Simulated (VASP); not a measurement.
# AgMo4S8 in VASP: single point with PBEsol

Aim: the single point of AgMo4S8 with PBEsol.

All numbers are computed with VASP 6.6.1; they aren't measurements. Logs are shortened: lines on timing, memory, paths and dates and some standing lists are left out, and cuts for length are marked.

## 1. The cell of the first run

The cell holds a slab with vacuum, 13 atoms: a = 6.360 Å, b = 6.360 Å, c = 16.150 Å, α = 90.00°, β = 90.00°, γ = 120.00°.

## 2. Single point, PBEsol, collinear spin

The input, INCAR:

```
  ALGO = Normal
  EDIFF = 1E-6
  ENCUT = 400
  GGA = PS
  GGA_COMPAT = False
  ISIF = 2
  ISMEAR = 0
  ISPIN = 2
  LASPH = True
  LCHARG = True
  LELF = True
  LMAXMIX = 4
  LORBIT = 11
  LREAL = False
  LVHAR = True
  LWAVE = False
  MAGMOM = 0 0 0.09 0 0 0 0 0 0 0 0 0 0.07
  NBANDS = 74
  NELM = 200
  NELMDL = -8
  PREC = Accurate
  SIGMA = 0.05
```

The input, KPOINTS:

```
k-points
0
Gamma
  3 3 1
```

The input, POSCAR:

```
AgMo4S8
1.0
    6.3600000000      0.0000000000      0.0000000000
   -3.1800000000      5.5079220000      0.0000000000
    0.0000000000      0.0000000000     16.1500000000
Mo S Ag
4 8 1
Direct
   -0.0010940430     -0.0004896584      0.1595178947
   -0.0011022090      0.4984260852      0.1595211146
    0.4985144036     -0.0012296834      0.1580728793
    0.4978593715      0.4984416991      0.1595287307
    0.3306474122      0.1667007993      0.2559373375
    0.3317671585      0.1655931221      0.0634147988
    0.3306297496      0.6629456626      0.2559448297
    0.3317659325      0.6652051354      0.0634188854
    0.8342922452      0.1666612200      0.2559204954
    0.8321051514      0.1655687935      0.0634126316
    0.8319201722      0.6654843696      0.2555560372
    0.8318975902      0.6654653062      0.0638615480
    0.1638359289      0.3309661974      0.3744373994
```

Potentials or basis: VASP PAW PBE potentials, release 64 (Mo_sv, S, Ag).

Run with:

```
> cat potpaw_PBE.64/Mo_sv/POTCAR potpaw_PBE.64/S/POTCAR potpaw_PBE.64/Ag/POTCAR > POTCAR
> mpirun -np 1 vasp_std > vasp.out
```

OUTCAR:

```text
EDIFF = 1E-6
   ENCUT = 400
   GGA = PS
   ISIF = 2
   ISMEAR = 0
   ISPIN = 2
   LASPH = True
   LORBIT = 11
   LREAL = False
   NELM = 200
   NELMDL = -8
   PREC = Accurate

 ion  position               nearest neighbor table
   1  0.999  1.000  0.160-   9 2.40   5 2.40   6 2.40  10 2.40  12 2.40  11 2.41   2 3.17   4 3.17
                             3 3.18   3 3.18   4 3.19   2 3.19
   2  0.999  0.498  0.160-   9 2.40   7 2.40   8 2.40  10 2.40  12 2.40  11 2.41   1 3.17   4 3.17
                             3 3.18   3 3.18   4 3.19   1 3.19
   3  0.499  0.999  0.158-   8 2.39   6 2.39  10 2.39   9 2.43   5 2.43   7 2.43   1 3.18   2 3.18
                             4 3.18   4 3.18   2 3.18   1 3.18
   4  0.498  0.498  0.160-   5 2.40   7 2.40   8 2.40   6 2.40  12 2.40  11 2.41   1 3.17   2 3.17
                             3 3.18   3 3.18   2 3.19   1 3.19
   5  0.331  0.167  0.256-   4 2.40   1 2.40   3 2.43  13 2.64
   6  0.332  0.166  0.063-   3 2.39   1 2.40   4 2.40
   7  0.331  0.663  0.256-   4 2.40   2 2.40   3 2.43  13 2.65
   8  0.332  0.665  0.063-   3 2.39   2 2.40   4 2.40
   9  0.834  0.167  0.256-   2 2.40   1 2.40   3 2.43  13 2.64
  10  0.832  0.166  0.063-   3 2.39   1 2.40   2 2.40
  11  0.832  0.665  0.256-   1 2.41   2 2.41   4 2.41
  12  0.832  0.665  0.064-   1 2.40   2 2.40   4 2.40
  13  0.164  0.331  0.374-   9 2.64   5 2.64   7 2.65

  LATTYP: Found a hexagonal cell.
 ALAT       =     6.3600000000
 C/A-ratio  =     2.5393081761

  Lattice vectors:

 A1 = (   6.3600000000,   0.0000000000,   0.0000000000)
 A2 = (  -3.1800000000,   5.5079220000,   0.0000000000)
 A3 = (   0.0000000000,   0.0000000000,  16.1500000000)

Analysis of symmetry for initial positions (statically):
=====================================================================
 Subroutine PRICEL returns:
 Original cell was already a primitive cell.

 Routine SETGRP: Setting up the symmetry group for a
 hexagonal supercell.

 Subroutine GETGRP returns: Found  1 space group operations
 (whereof  1 operations were pure point group operations)
 out of a pool of 24 trial point group operations.

The static configuration has the point symmetry C_1 .

Analysis of symmetry for dynamics (positions and initial velocities):
=====================================================================
 Subroutine PRICEL returns:
 Original cell was already a primitive cell.

 Routine SETGRP: Setting up the symmetry group for a
 hexagonal supercell.

 Subroutine GETGRP returns: Found  1 space group operations
 (whereof  1 operations were pure point group operations)
 out of a pool of 24 trial point group operations.

The dynamic configuration has the point symmetry C_1 .

Analysis of structural, dynamic, and magnetic symmetry:
=====================================================================
 Subroutine PRICEL returns:
 Original cell was already a primitive cell.

 Routine SETGRP: Setting up the symmetry group for a
 hexagonal supercell.

 Subroutine GETGRP returns: Found  1 space group operations
 (whereof  1 operations were pure point group operations)
 out of a pool of 24 trial point group operations.

The overall configuration has the point symmetry C_1 .

 Subroutine INISYM returns: Found  1 space group operations
 (whereof  1 operations are pure point group operations),
 and found     1 'primitive' translations

----------------------------------------------------------------------------------------

                                     Primitive cell

  volume of cell :     565.7407

  direct lattice vectors                    reciprocal lattice vectors
     6.360000000  0.000000000  0.000000000     0.157232704  0.090778337  0.000000000
    -3.180000000  5.507922000  0.000000000     0.000000000  0.181556674  0.000000000
     0.000000000  0.000000000 16.150000000     0.000000000  0.000000000  0.061919505

  length of vectors
     6.360000000  6.360000374 16.150000000     0.181556685  0.181556674  0.061919505

  position of ions in fractional coordinates (direct lattice)
     0.998905957  0.999510342  0.159517895
     0.998897791  0.498426085  0.159521115
     0.498514404  0.998770317  0.158072879
     0.497859371  0.498441699  0.159528731
     0.330647412  0.166700799  0.255937338
     0.331767158  0.165593122  0.063414799
[... 78 lines left out ...]
   NSW    =      0    number of steps for IOM
   IBRION =     -1    ionic relax: 0-MD 1-quasi-New 2-CG
   NFREE  =      0    steps in history (QN), initial steepest desc. (CG)
   ISIF   =      2    stress and relaxation
   ISYM   =      2    0-nonsym 1-usesym 2-fastsym
   POTIM  = 0.5000    time-step for ionic-motion
   TEBEG  =    0.0;   TEEND  =   0.0 temperature during run
   PSTRESS=    0.0 pullay stress
   NELECT =     115.0000    total number of electrons
   NUPDOWN=      -1.0000    fix difference up-down
   EMIN   =  10.00;   EMAX   =-10.00  energy-range for DOS
   EFERMI =   0.00;   METHOD = LEGACY
   ISMEAR =     0;   SIGMA  =   0.05  broadening in eV -4-tet -1-fermi 0-gaus
   EFERMI_NEDOS =   21; number of points for ismear=-14 and -15
   IALGO  =     38    algorithm
   IMIX   =      4    mixing-type and parameters
     AMIX     =   0.40;   BMIX     =  1.00
     AMIX_MAG =   1.60;   BMIX_MAG =  1.00
  volume/ion in A,a.u.               =      43.52       293.68
  Fermi-wavevector in a.u.,A,eV,Ry     =   0.962576  1.819005 12.606509  0.926552
  Thomas-Fermi vector in A             =   2.092047
   LORBIT       =     11    0 simple, 1 ext, 2 COOP (PROOUT), +10 PAW based schemes
   GGA     = PS    functional components
   LHFCALC =     F    Hartree Fock is set to
   AEXX    =    0.0000 exact exchange contribution
   IVDW    =     0    specifies the selected vdW correction
   LEPSILON=     F    determine dielectric tensor
   LRPA    =     F    only Hartree local field effects (RPA)
 spin polarized calculation
 Gauss-broadening in eV      SIGMA  =   0.05
  energy-cutoff  :      400.00
  volume of cell :      565.74
 maximum number of plane-waves:     10295
 NGX is ok and might be reduce to    42
   NGX = 21   NGY = 21   NGZ = 53

 number of electron     115.0000015 magnetization       0.5553973

 Free energy of the ion-electron system (eV)
  ---------------------------------------------------
  ext. energy  EPLUGINS =         0.00000000
  ---------------------------------------------------
  free energy    TOTEN  =       -94.76539458 eV

  energy without entropy =      -94.75949040  energy(sigma->0) =      -94.76244249

 E-fermi :   0.9576     XC(G=0):  -5.2527

 val. band max:        0.9239871105   @ k =   0.0000   0.3333   0.0000
 cond. band min:       1.0855453573   @ k =   0.3333   0.0000   0.0000
 fundamental gap:      0.1615582468
 Fermi energy:         0.9575731647

 spin component 1

 k-point     1 :       0.0000    0.0000    0.0000
  band No.  band energies     occupation
      1     -61.1978      1.00000
      2     -61.1660      1.00000
      3     -61.1658      1.00000
      4     -61.0959      1.00000
      5     -35.5752      1.00000
      6     -35.5258      1.00000
[... 349 lines left out ...]
     68       2.5036      0.00000
     69       2.5862      0.00000
 Fermi energy:         0.9575731647

 spin component 2

 k-point     1 :       0.0000    0.0000    0.0000
  band No.  band energies     occupation
      1     -61.1852      1.00000
      2     -61.1544      1.00000
      3     -61.1542      1.00000
      4     -61.0257      1.00000
      5     -35.5660      1.00000
      6     -35.4946      1.00000
[... 349 lines left out ...]
     68       2.5244      0.00000
     69       2.7914      0.00000
 [bands above 69 left out]

------------------------ aborting loop because EDIFF is reached ----------------------------------------

  FORCE on cell =-STRESS in cart. coord.  units (eV):
  Direction    XX          YY          ZZ          XY          YZ          ZX
  --------------------------------------------------------------------------------------
  -------------------------------------------------------------------------------------
  Total       -4.1361954     -4.1506969     -0.4211727      0.0049647      0.0141097      0.0111288
  in kB      -11.7137029    -11.7547711     -1.1927608      0.0140601      0.0399587      0.0315168
  external PRESSURE =      -8.2204116 kB  Pullay stress =       0.0000000 kB

 VOLUME and BASIS-vectors are now :
 -----------------------------------------------------------------------------
  energy-cutoff  :      400.00
  volume of cell :      565.74
      direct lattice vectors                 reciprocal lattice vectors
     6.360000000  0.000000000  0.000000000     0.157232704  0.090778337  0.000000000
    -3.180000000  5.507922000  0.000000000     0.000000000  0.181556674  0.000000000
     0.000000000  0.000000000 16.150000000     0.000000000  0.000000000  0.061919505

 POSITION                                       TOTAL-FORCE (eV/Angst)
 -----------------------------------------------------------------------------------
      3.17460      5.50522      2.57621        -0.000194     -0.002409     -0.002286
      4.76799      2.74529      2.57627        -0.001786      0.000818     -0.002178
     -0.00554      5.50115      2.55288         0.000129     -0.000707     -0.008417
      1.58134      2.74538      2.57639         0.001238      0.000726     -0.002434
      1.57281      0.91817      4.13339         0.002780     -0.001926      0.008342
      1.58345      0.91207      1.02415        -0.000336     -0.000172     -0.005009
     -0.00536      3.65145      4.13351        -0.000252      0.002697      0.008890
     -0.00532      3.66390      1.02421        -0.000345     -0.000625     -0.005214
      4.77612      0.91796      4.13312        -0.004126     -0.002313      0.007243
      4.76568      0.91194      1.02411        -0.000046     -0.000006     -0.005078
      3.17477      3.66544      4.12723        -0.000302     -0.000291      0.001711
      3.17469      3.66533      1.03136        -0.000371     -0.000259     -0.004778
     -0.01048      1.82294      6.04716         0.003610      0.004468      0.009210
 -----------------------------------------------------------------------------------
    total drift:                                0.001083      0.001360      0.000099

  FREE ENERGIE OF THE ION-ELECTRON SYSTEM (eV)
  ---------------------------------------------------
  free  energy   TOTEN  =       -94.7653945809 eV

  energy  without entropy=      -94.7594904043  energy(sigma->0) =      -94.76244249

 total charge

# of ion       s       p       d       tot
------------------------------------------
    1        2.294   6.223   3.967  12.484
    2        2.294   6.223   3.967  12.483
    3        2.286   6.211   3.977  12.475
    4        2.294   6.223   3.967  12.483
    5        1.353   2.325   0.000   3.677
    6        1.356   2.323   0.000   3.679
    7        1.353   2.325   0.000   3.677
    8        1.356   2.323   0.000   3.679
    9        1.352   2.325   0.000   3.677
   10        1.356   2.323   0.000   3.679
   11        1.353   2.328   0.000   3.681
   12        1.356   2.324   0.000   3.680
   13        0.375   0.104   9.295   9.774
--------------------------------------------------
tot         20.376  43.579  25.174  89.129

 magnetization (x)

# of ion       s       p       d       tot
------------------------------------------
    1        0.000   0.000   0.016   0.017
    2        0.000   0.000   0.016   0.017
    3        0.001   0.002   0.103   0.106
    4        0.000   0.000   0.016   0.017
    5        0.006   0.008   0.000   0.014
    6        0.000   0.000   0.000   0.000
    7        0.006   0.008   0.000   0.014
    8        0.000   0.000   0.000   0.000
    9        0.006   0.008   0.000   0.014
   10        0.000   0.000   0.000   0.000
   11        0.000   0.014   0.000   0.014
   12        0.000   0.004   0.000   0.004
   13        0.110   0.004  -0.005   0.109
--------------------------------------------------
tot          0.132   0.049   0.147   0.328
```

Run time: 21 min. Hardware: 1 thread of Intel Xeon 8259CL, shared host; peak memory 0.7 GiB.

What came out:

| Item | Value |
| --- | --- |
| Free energy | -94.7654 eV |
| Largest force | 0.011 eV/Å |
| Net moment | 0.56 μB per cell |
| Site moments | Mo +0.02, +0.11 (each value once); S +0.01, +0.00 (each value once); Ag +0.11 μB |
| Valence electrons inside the program's atomic spheres | Mo 12.48, 12.47 (each value once); S 3.68; Ag 9.77 |

Forces in eV/Å, atoms in the order of the input:
```
Mo   0.000 -0.002 -0.002
Mo  -0.002  0.001 -0.002
Mo   0.000 -0.001 -0.008
Mo   0.001  0.001 -0.002
S    0.003 -0.002  0.008
S    0.000  0.000 -0.005
S    0.000  0.003  0.009
S    0.000 -0.001 -0.005
S   -0.004 -0.002  0.007
S    0.000  0.000 -0.005
S    0.000  0.000  0.002
S    0.000  0.000 -0.005
Ag   0.004  0.004  0.009
```

Levels at points of the mesh, in eV from the Fermi level:
Spin up:
```
           k point  band 55  band 56  band 57  band 58  band 59  band 60  band 61  band 62
(0.00, 0.00, 0.00)    -2.05    -2.05    -1.60     0.53     0.81     0.84     0.84     1.29
```
Spin down:
```csv
k point,band 53,band 54,band 55,band 56,band 57,band 58,band 59,band 60,band 61,band 62
"(0.00, 0.00, 0.00)",-2.37,-2.10,-2.03,-2.03,-1.57,0.78,0.83,0.88,0.88,1.32
```

Caveat: the k points lie up to 0.38 Å⁻¹ apart; a moment this small can come from the mesh or the smearing; there is no dipole correction, which matters where the two faces differ; the PAW data sets were made with another functional, which shifts forces and pressure a little.
